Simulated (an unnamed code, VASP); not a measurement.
## One calculation of SrAl4Bi, two programs

Contents of INCAR:

```
PREC = Accurate ; ENCUT = 600
EDIFF = 1E-7 ; ISMEAR = 0
SIGMA = 0.1 ; LREAL = F
LASPH = T ; NELM = 100
ALGO = Fast ; ISIF = 3
LWAVE = F ; LCHARG = F
GGA = PE ; IBRION = 2
NSW = 90 ; EDIFFG = -0.04
```

KPOINTS

```
Automatic mesh
0
Gamma
  4 4 4
```

Contents of POSCAR:

```
SrAl4Bi
1.0
    0.0000000000      3.8630724400      3.8630724400
    3.8630724400      0.0000000000      3.8630724400
    3.8630724400      3.8630724400      0.0000000000
Sr Al Bi
1 4 1
Direct
    0.2500000000      0.2500000000      0.2500000000
    0.6257700000      0.1226900000      0.6257700000
    0.6257700000      0.6257700000      0.1226900000
    0.6257700000      0.6257700000      0.6257700000
    0.1226900000      0.6257700000      0.6257700000
    0.0000000000      0.0000000000      0.0000000000
```

Input for the unnamed code:

```yaml
crystal:
  lattice:
    - [0.0, 3.86307244, 3.86307244]
    - [3.86307244, 0.0, 3.86307244]
    - [3.86307244, 3.86307244, 0.0]
  atoms:
    - { symbol: Sr, position: [0.25, 0.25, 0.25] }
    - { symbol: Al, position: [0.62577, 0.12269, 0.62577] }
    - { symbol: Al, position: [0.62577, 0.62577, 0.12269] }
    - { symbol: Al, position: [0.62577, 0.62577, 0.62577] }
    - { symbol: Al, position: [0.12269, 0.62577, 0.62577] }
    - { symbol: Bi, position: [0.0, 0.0, 0.0] }
basis:
  ecutwfc: 420
kpoints:
  mp_grid: { grid: [4, 4, 4] }
hamiltonian:
  xc: pbe
scf:
  occupations: { method: gaussian, width: 0.1 }
  lower_state_search: "off"
output:
  forces: true
  stress: true
  eigenvalues: true
relax:
  adjacent_minimum: "off"
  f_tol: 0.04
  max_steps: 70
  cell: { stress_tol: 0.4 }
```

Alike in both runs: task relaxation of cell and atoms; functional PBE; k mesh 4 × 4 × 4; occupations gaussian, width 0.1 eV; no spin polarisation.

```csv
,VASP,unnamed code
version,VASP 6.6.1,unnamed code
potentials or method,"VASP PAW PBE potentials, release 64 (Sr_sv, Al, Bi_d), cutoff 600 eV","scalar-relativistic, plane waves, PAW"
valence electrons in the cell,37,37
```

The unnamed code gave:

- gap on the k mesh at the Fermi level, each at its own relaxed structure (eV): none
- relaxed volume (Å³/atom): 22.87
- relaxed length of the cell vector where the two differ most in proportion (Å): 5.789

Problem. Estimate VASP's values.

Solution. gap on the k mesh at the Fermi level, each at its own relaxed structure (eV): none; relaxed volume (Å³/atom): 22.89; relaxed length of the cell vector where the two differ most in proportion (Å): 5.791.

A gap of «none» marks a metal or a gap that the smearing closes.

Spin-orbit coupling is off throughout. Noted on VASP's run: the volume moved by over 15 %.

Run times:

|  | unnamed code | VASP |
| --- | --- | --- |
| wall time | 15 s | not given |
| run on | 1 thread | 1 core |
| processor | virtual AMD Turin (Zen 5) | Intel Xeon Platinum 8488C (Sapphire Rapids) |
| launch command | `dft run input.yaml --threads 1 --pin off --max-ram 2560MiB --backend cpu --events-out ev --progress --plain --runs-dir out` | `mpirun -np 1 vasp_std > vasp.out` |

Each time is that of a single run on a shared host, so it is rough. The unnamed code's time covers its whole relaxation, of 5 steps. The unnamed code was a development build.
